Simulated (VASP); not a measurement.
# Hf7H16 (a cell with a defect) in VASP: single point with PBE

Aim: the single point of Hf7H16 (a cell with a defect) with PBE.

All numbers are computed with VASP 6.6.1; they aren't measurements. Logs are shortened: lines on timing, memory, paths and dates and some standing lists are left out, and cuts for length are marked.

## Step 1: The cell of the first run

The cell holds a defect, 23 atoms: a = 6.596 Å, b = 6.596 Å, c = 6.596 Å, α = 116.11°, β = 116.11°, γ = 96.88°.

## Step 2: Single point, PBE

Contents of INCAR:

```
PREC     = Accurate       # precision mode
ENCUT    = 400            # plane-wave cutoff, eV
EDIFF    = 1E-6           # SCF threshold, eV
ISMEAR   = 0              # smearing method
SIGMA    = 0.1            # smearing width, eV
LREAL    = F              # projectors in reciprocal space
LASPH    = T              # aspherical terms in the spheres
NELM     = 120            # most SCF steps
ALGO     = Normal         # electronic algorithm
ISIF     = 2              # what is computed and relaxed
LWAVE    = F              # write WAVECAR
LCHARG   = F              # write CHGCAR
GGA      = PE             # functional
NBANDS   = 60             # bands
GGA_COMPAT= F
```

Contents of KPOINTS:

```
Automatic mesh
0
Gamma
  3 3 3
```

Contents of POSCAR:

```
Hf7H16
1.0
   -3.4899560000      3.4899560000      4.3759900000
    3.4899560000     -3.4899560000      4.3759900000
    3.4899560000      3.4899560000     -4.3759900000
H Hf
16 7
Direct
    0.3753130695      0.1218422521      0.2473581329
    0.1299449314      0.3746547501      0.2547460484
    0.3787618186      0.1253150702      0.7529106384
    0.1259689341      0.3706766038      0.7455265912
    0.3805978856      0.6253025466      0.2547698309
    0.1259786894      0.8799144124      0.2547641002
    0.3753141505      0.6274045780      0.7529165124
    0.1280857909      0.8746179821      0.7529205239
    0.8732235712      0.1253192996      0.2473693078
    0.6259938760      0.3725428296      0.2473524022
    0.8753535572      0.1200735479      0.7455561044
    0.6207355592      0.3746661245      0.7455473651
    0.8753376520      0.6292580452      0.2547416071
    0.6225304567      0.8746280476      0.2473620011
    0.8713623740      0.6252725952      0.7455359036
    0.6260047117      0.8781064574      0.7529298364
    0.0006517804     -0.0000317525      0.0001373943
    0.0006458514     -0.0000363922      0.5001467067
   -0.4993357457     -0.0000152672     -0.4998459866
    0.0006516934      0.4999644355      0.5001328097
    0.5006579215     -0.0000228894      0.0001398298
    0.5006537140      0.4999691781      0.0001306607
    0.5006646734      0.4999745501      0.5001373943
```

Potentials or basis: VASP PAW PBE potentials, release 64 (H, Hf_pv).

Launch:

```bash
cat potpaw_PBE.64/H/POTCAR potpaw_PBE.64/Hf_pv/POTCAR > POTCAR
mpirun -np 1 vasp_std > vasp.out
```

OUTCAR:

```text
PREC = Accurate
   ENCUT = 400
   EDIFF = 1E-6
   ISMEAR = 0
   LREAL = F
   LASPH = T
   NELM = 120
   ISIF = 2
   GGA = PE

 ion  position               nearest neighbor table
   1  0.375  0.122  0.247-  21 2.04  19 2.06  17 2.06  23 2.08
   2  0.130  0.375  0.255-  23 2.03  20 2.06  17 2.06
   3  0.379  0.125  0.753-  21 2.04  22 2.06  19 2.06  18 2.08
   4  0.126  0.371  0.746-  18 2.03  20 2.06  22 2.06
   5  0.381  0.625  0.255-  23 2.03  19 2.06  22 2.06
   6  0.126  0.880  0.255-  18 2.03  17 2.06  19 2.06
   7  0.375  0.627  0.753-  21 2.04  22 2.06  20 2.06  23 2.08
   8  0.128  0.875  0.753-  21 2.04  17 2.06  20 2.06  18 2.08
   9  0.873  0.125  0.247-  21 2.04  20 2.06  17 2.06  18 2.08
  10  0.626  0.373  0.247-  21 2.04  22 2.06  20 2.06  23 2.08
  11  0.875  0.120  0.746-  18 2.03  17 2.06  19 2.06
  12  0.621  0.375  0.746-  23 2.03  22 2.06  19 2.06
  13  0.875  0.629  0.255-  18 2.03  20 2.06  22 2.06
  14  0.623  0.875  0.247-  21 2.04  19 2.06  22 2.06  18 2.08
  15  0.871  0.625  0.746-  23 2.03  20 2.06  17 2.06
  16  0.626  0.878  0.753-  21 2.04  17 2.06  19 2.06  23 2.08
  17  0.001  1.000  0.000-  16 2.06   8 2.06   9 2.06   1 2.06   6 2.06  11 2.06   2 2.06  15 2.06
                            18 3.30  23 3.30  21 3.30  21 3.30  23 3.30  18 3.30  19 3.49  20 3.49
  18  0.001  1.000  0.500-  11 2.03  13 2.03   4 2.03   6 2.03   3 2.08  14 2.08   8 2.08   9 2.08
                            17 3.30  19 3.30  20 3.30  22 3.30  22 3.30  20 3.30  19 3.30  17 3.30
  19  0.501  1.000  0.500-  16 2.06   1 2.06   3 2.06  14 2.06  12 2.06   5 2.06   6 2.06  11 2.06
                            18 3.30  21 3.30  23 3.30  23 3.30  21 3.30  18 3.30  22 3.49  17 3.49
  20  0.001  0.500  0.500-   9 2.06   8 2.06  10 2.06   7 2.06   2 2.06   4 2.06  13 2.06  15 2.06
                            23 3.30  21 3.30  18 3.30  18 3.30  21 3.30  23 3.30  17 3.49  22 3.49
  21  0.501  1.000  0.000-  16 2.04   1 2.04  10 2.04   9 2.04   3 2.04   8 2.04  14 2.04   7 2.04
                            20 3.30  19 3.30  17 3.30  22 3.30  22 3.30  17 3.30  19 3.30  20 3.30
  22  0.501  0.500  0.000-  10 2.06   7 2.06   3 2.06  14 2.06  12 2.06   4 2.06  13 2.06   5 2.06
                            18 3.30  21 3.30  23 3.30  23 3.30  21 3.30  18 3.30  19 3.49  20 3.49
  23  0.501  0.500  0.500-   5 2.03  15 2.03  12 2.03   2 2.03  10 2.08   7 2.08   1 2.08  16 2.08
                            20 3.30  17 3.30  19 3.30  22 3.30  22 3.30  19 3.30  17 3.30  20 3.30

  LATTYP: Found a body centered tetragonal cell.
 ALAT       =     6.9799120000
 C/A-ratio  =     1.2538811378

  Lattice vectors:

 A1 = (  -3.4899560000,   3.4899560000,   4.3759900000)
 A2 = (   3.4899560000,  -3.4899560000,   4.3759900000)
 A3 = (   3.4899560000,   3.4899560000,  -4.3759900000)

Analysis of symmetry for initial positions (statically):
=====================================================================
 Subroutine PRICEL returns:
 Original cell was already a primitive cell.

 Routine SETGRP: Setting up the symmetry group for a
 body centered tetragonal supercell.

 Subroutine GETGRP returns: Found  1 space group operations
 (whereof  1 operations were pure point group operations)
 out of a pool of 16 trial point group operations.

The static configuration has the point symmetry C_1 .

Analysis of symmetry for dynamics (positions and initial velocities):
=====================================================================
 Subroutine PRICEL returns:
 Original cell was already a primitive cell.

 Routine SETGRP: Setting up the symmetry group for a
 body centered tetragonal supercell.

 Subroutine GETGRP returns: Found  1 space group operations
 (whereof  1 operations were pure point group operations)
 out of a pool of 16 trial point group operations.

The dynamic configuration has the point symmetry C_1 .

 Subroutine INISYM returns: Found  1 space group operations
 (whereof  1 operations are pure point group operations),
 and found     1 'primitive' translations

----------------------------------------------------------------------------------------

                                     Primitive cell

  volume of cell :     213.1946

  direct lattice vectors                    reciprocal lattice vectors
    -3.489956000  3.489956000  4.375990000     0.000000000  0.143268282  0.114259859
     3.489956000 -3.489956000  4.375990000     0.143268282  0.000000000  0.114259859
     3.489956000  3.489956000 -4.375990000     0.143268282  0.143268282  0.000000000

  length of vectors
     6.596125700  6.596125700  6.596125700     0.183251510  0.183251510  0.202611947

  position of ions in fractional coordinates (direct lattice)
     0.375313070  0.121842252  0.247358133
     0.129944931  0.374654750  0.254746048
[... 67 lines left out ...]
     0.000000000  0.000000000  0.000000000

 Subroutine IBZKPT returns following result:
 ===========================================

 Found     14 irreducible k-points:

 Following reciprocal coordinates:
            Coordinates               Weight
  0.000000  0.000000  0.000000      1.000000
  0.333333 -0.000000  0.000000      2.000000
 -0.000000  0.333333  0.000000      2.000000
 -0.000000  0.333333 -0.333333      2.000000
  0.333333 -0.000000 -0.333333      2.000000
  0.333333  0.333333  0.000000      2.000000
  0.000000 -0.333333 -0.333333      2.000000
  0.333333  0.333333  0.333333      2.000000
 -0.333333  0.000000 -0.333333      2.000000
 -0.333333  0.333333  0.000000      2.000000
  0.000000  0.000000 -0.333333      2.000000
 -0.333333  0.333333  0.333333      2.000000
 -0.333333  0.333333 -0.333333      2.000000
 -0.333333 -0.333333  0.333333      2.000000
   k-points           NKPTS =     14   k-points in BZ     NKDIM =     14   number of bands    NBANDS=     60
   number of dos      NEDOS =    301   number of ions     NIONS =     23
   total plane-waves  NPLWV = 110592
   dimension x,y,z NGX =    48 NGY =   48 NGZ =   48
   dimension x,y,z NGXF=    96 NGYF=   96 NGZF=   96
   ions per type =              16   7
   NGX,Y,Z   is equivalent  to a cutoff of  12.10, 12.10, 12.10 a.u.
   NGXF,Y,Z  is equivalent  to a cutoff of  24.20, 24.20, 24.20 a.u.
 SYSTEM =  unknown system
   PREC   = accura    normal or accurate (medium, high low for compatibility)
   ISTART =      0    job   : 0-new  1-cont  2-samecut
   ICHARG =      2    charge: 1-file 2-atom 10-const
   ISPIN  =      1    spin polarized calculation?
   LNONCOLLINEAR =      F non collinear calculations
   LSORBIT =      F    spin-orbit coupling
   LASPH  =      T    aspherical Exc in radial PAW
   ENCUT  =  400.0 eV  29.40 Ry    5.42 a.u.  10.76 10.76 10.76*2*pi/ulx,y,z
   NELM   =    120;   NELMIN=  2; NELMDL= -5     # of ELM steps
   EDIFF  = 0.1E-05   stopping-criterion for ELM
   LREAL  =      F    real-space projection
   EDIFFG = 0.1E-04   stopping-criterion for IOM
   NSW    =      0    number of steps for IOM
   IBRION =     -1    ionic relax: 0-MD 1-quasi-New 2-CG
   NFREE  =      0    steps in history (QN), initial steepest desc. (CG)
   ISIF   =      2    stress and relaxation
   ISYM   =      2    0-nonsym 1-usesym 2-fastsym
   POTIM  = 0.5000    time-step for ionic-motion
   TEBEG  =    0.0;   TEEND  =   0.0 temperature during run
   PSTRESS=    0.0 pullay stress
   NELECT =      86.0000    total number of electrons
   NUPDOWN=      -1.0000    fix difference up-down
   EMIN   =  10.00;   EMAX   =-10.00  energy-range for DOS
   EFERMI =   0.00;   METHOD = LEGACY
   ISMEAR =     0;   SIGMA  =   0.10  broadening in eV -4-tet -1-fermi 0-gaus
   EFERMI_NEDOS =   21; number of points for ismear=-14 and -15
   IALGO  =     38    algorithm
   IMIX   =      4    mixing-type and parameters
     AMIX     =   0.40;   BMIX     =  1.00
     AMIX_MAG =   1.60;   BMIX_MAG =  1.00
  volume/ion in A,a.u.               =       9.27        62.55
  Fermi-wavevector in a.u.,A,eV,Ry     =   1.209620  2.285850 19.907775  1.463180
  Thomas-Fermi vector in A             =   2.345192
   LORBIT       =      0    0 simple, 1 ext, 2 COOP (PROOUT), +10 PAW based schemes
   GGA     = PE    functional components
   LHFCALC =     F    Hartree Fock is set to
   AEXX    =    0.0000 exact exchange contribution
   IVDW    =     0    specifies the selected vdW correction
   LEPSILON=     F    determine dielectric tensor
   LRPA    =     F    only Hartree local field effects (RPA)
 non-spin polarized calculation
 Gauss-broadening in eV      SIGMA  =   0.10
  energy-cutoff  :      400.00
  volume of cell :      213.19
 maximum number of plane-waves:      3890
 NGX is ok and might be reduce to    48
   NGX = 21   NGY = 21   NGZ = 21

 number of electron      85.9999991 magnetization

 Free energy of the ion-electron system (eV)
  ---------------------------------------------------
  ext. energy  EPLUGINS =         0.00000000
  ---------------------------------------------------
  free energy    TOTEN  =      -133.29911590 eV

  energy without entropy =     -133.25862673  energy(sigma->0) =     -133.27887132

 E-fermi :   4.0069     XC(G=0): -10.7319

 val. band max:        3.9306080594   @ k =   0.3333   0.3333   0.0000
 cond. band min:       4.0210538854   @ k =  -0.3333  -0.3333   0.3333
 fundamental gap:      0.0904458259
 Fermi energy:         4.0069120047

 k-point     1 :       0.0000    0.0000    0.0000
  band No.  band energies     occupation
      1     -27.4155      2.00000
      2     -27.4154      2.00000
      3     -27.4021      2.00000
      4     -27.3908      2.00000
      5     -27.2643      2.00000
      6     -27.2643      2.00000
[... 801 lines left out ...]
     54       6.5844      0.00000
     55       7.0076      0.00000
 [bands above 55 left out]

------------------------ aborting loop because EDIFF is reached ----------------------------------------

  FORCE on cell =-STRESS in cart. coord.  units (eV):
  Direction    XX          YY          ZZ          XY          YZ          ZX
  --------------------------------------------------------------------------------------
  -------------------------------------------------------------------------------------
  Total       -8.0150793     -8.0147593     -2.1737848      0.0000083     -0.0001649     -0.0006493
  in kB      -60.2340675    -60.2316624    -16.3361956      0.0000623     -0.0012392     -0.0048797
  external PRESSURE =     -45.6006418 kB  Pullay stress =       0.0000000 kB

 VOLUME and BASIS-vectors are now :
 -----------------------------------------------------------------------------
  energy-cutoff  :      400.00
  volume of cell :      213.19
      direct lattice vectors                 reciprocal lattice vectors
    -3.489956000  3.489956000  4.375990000     0.000000000  0.143268282  0.114259859
     3.489956000 -3.489956000  4.375990000     0.143268282  0.000000000  0.114259859
     3.489956000  3.489956000 -4.375990000     0.143268282  0.143268282  0.000000000

 POSITION                                       TOTAL-FORCE (eV/Angst)
 -----------------------------------------------------------------------------------
     -0.02133      1.74787      1.09311         0.002535     -0.000091     -0.000863
      1.74308      0.03503      1.09336        -0.000112      0.007907     -0.007906
      1.74311      3.51214     -1.08889        -0.000042     -0.002011      0.000987
      3.45587      1.74784     -1.08910        -0.007701      0.000038      0.008017
      1.74314      0.03513      3.28694        -0.000157      0.007481      0.007983
      3.52032     -1.74209      3.28693         0.007650      0.000065      0.007874
[... 15 lines left out ...]
     -0.00193      0.00285      4.37814         0.000533     -0.000108     -0.000106
      1.74305      1.74787      2.19019         0.000545     -0.000121     -0.000238
 -----------------------------------------------------------------------------------
    total drift:                               -0.000044      0.000081      0.000079

  FREE ENERGIE OF THE ION-ELECTRON SYSTEM (eV)
  ---------------------------------------------------
  free  energy   TOTEN  =      -133.2991159023 eV

  energy  without entropy=     -133.2586267311  energy(sigma->0) =     -133.27887132
```

Wall time 5 min (1 thread of Intel Xeon 8481C, shared host); peak memory 0.35 GiB.

What came out:

| Property | Result |
| --- | --- |
| Free energy | -133.2991 eV |
| Pressure | -4.6 GPa |
| Largest force | 0.011 eV/Å |
| Band gap on the k mesh | zero (bands 43 and 44 overlap by 0.44 eV) |

Forces in eV/Å, atoms in the order of the input:
```
H    0.003  0.000 -0.001
H    0.000  0.008 -0.008
H    0.000 -0.002  0.001
H   -0.008  0.000  0.008
H    0.000  0.007  0.008
H    0.008  0.000  0.008
H   -0.002  0.000 -0.001
H    0.000 -0.002 -0.001
H    0.000  0.002  0.001
H    0.002  0.000  0.001
H   -0.008  0.000 -0.008
H    0.000 -0.008 -0.008
H    0.008  0.000 -0.008
H    0.000  0.002 -0.001
H    0.000 -0.008  0.008
H   -0.003  0.000  0.001
Hf   0.000  0.000  0.000
Hf   0.000  0.000  0.001
Hf   0.000  0.000  0.000
Hf   0.000  0.000  0.000
Hf   0.000  0.000  0.000
Hf   0.001  0.000  0.000
Hf   0.001  0.000  0.000
```

Stress tensor (GPa, compression positive):
```
-6.02  0.00  0.00
 0.00 -6.02  0.00
 0.00  0.00 -1.63
```

Caveat: the k points lie up to 0.38 Å⁻¹ apart; spin-orbit coupling is left out, which moves the levels of the heavy elements.

The gap in the log of VASP goes by the Fermi energy; the results here count the filled bands.